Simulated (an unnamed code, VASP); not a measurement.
Al in VASP and in the unnamed code

File INCAR:

```
SYSTEM = Al
PREC = Accurate
ENCUT = 520
EDIFF = 1E-6
ISMEAR = 0
SIGMA = 0.15
LREAL = .FALSE.
LASPH = .TRUE.
NELM = 80
ALGO = Fast
ISIF = 2
LWAVE = .FALSE.
LCHARG = .TRUE.
GGA = PS
LELF = .TRUE.
LVHAR = .TRUE.
NBANDS = 10
```

KPOINTS

```
regular mesh
0
G
  18 18 10
  0 0 0
```

Contents of POSCAR:

```
Al
1.0
    3.0585451948      0.0000000000      0.0000000000
   -1.5292725973      2.6487778373      0.0000000000
    0.0000000000      0.0000000000      4.8668500000
Al
2
Direct
    0.6666666667      0.3333333333      0.7500000000
    0.3333333333      0.6666666667      0.2500000000
```

Input for the unnamed code:

```yaml
crystal:
  lattice:
    - [3.0585451948, 0.0, 0.0]
    - [-1.5292725973, 2.6487778373, 0.0]
    - [0.0, 0.0, 4.86685]
  atoms:
    - { symbol: Al, position: [0.6666666667, 0.3333333333, 0.75] }
    - { symbol: Al, position: [0.3333333333, 0.6666666667, 0.25] }
basis:
  ecutwfc: 420
kpoints:
  mp_grid: { grid: [18, 18, 10] }
hamiltonian:
  xc: pbesol
scf:
  occupations: { method: gaussian, width: 0.15 }
output:
  forces: true
  stress: true
  eigenvalues: true
```

Change from the starting cell: strain +0.0875 x Voigt [1, 1, 0, 0, 0, 0], atoms carried along.

Alike in both runs: task single point; functional PBEsol; k mesh 18 × 18 × 10; occupations gaussian, width 0.15 eV; no spin polarisation.

|  | VASP | unnamed code |
| --- | --- | --- |
| version | VASP 6.6.1 | unnamed code |
| potentials or method | VASP PAW PBE potentials, release 64 (Al) | scalar-relativistic, plane waves, PAW |
| plane-wave cutoff (eV) | 520 | 420 |
| valence electrons in the cell | 6 | 6 |

|  | VASP | unnamed code | unnamed code less VASP |
| --- | --- | --- | --- |
| gap on the k mesh at the Fermi level (eV) | none | none | - |
| pressure (GPa) | -9.6 | -9.6 | -0.02 |
| traceless stress, the component that is largest in VASP (GPa) | 0.42 | 0.42 | -0.004 |

VASP's potentials were made for PBE, not for PBEsol. A gap of «none» marks a metal or a gap that the smearing closes. With one functional, cell and mesh, what is left measures potentials, basis and numerics.

How long it took:

|  | VASP | unnamed code |
| --- | --- | --- |
| wall time | not given | 9.8 s |
| run on | 1 core | 1 thread |
| processor | AMD EPYC 7R43 (Zen 3) | Intel Xeon at 2.5 GHz (Skylake/Cascade Lake) |
| launch command | `mpirun -np 1 vasp_std > vasp.out` | `dft run input.yaml --threads 1 --pin off --max-ram 2560MiB --backend cpu --events-out ev --progress --plain --runs-dir out` |

Each time is that of a single run on a host shared with other jobs, which can slow it. A time includes anything else that the run computed. The unnamed code was a development build. These times show the scale of the cost.
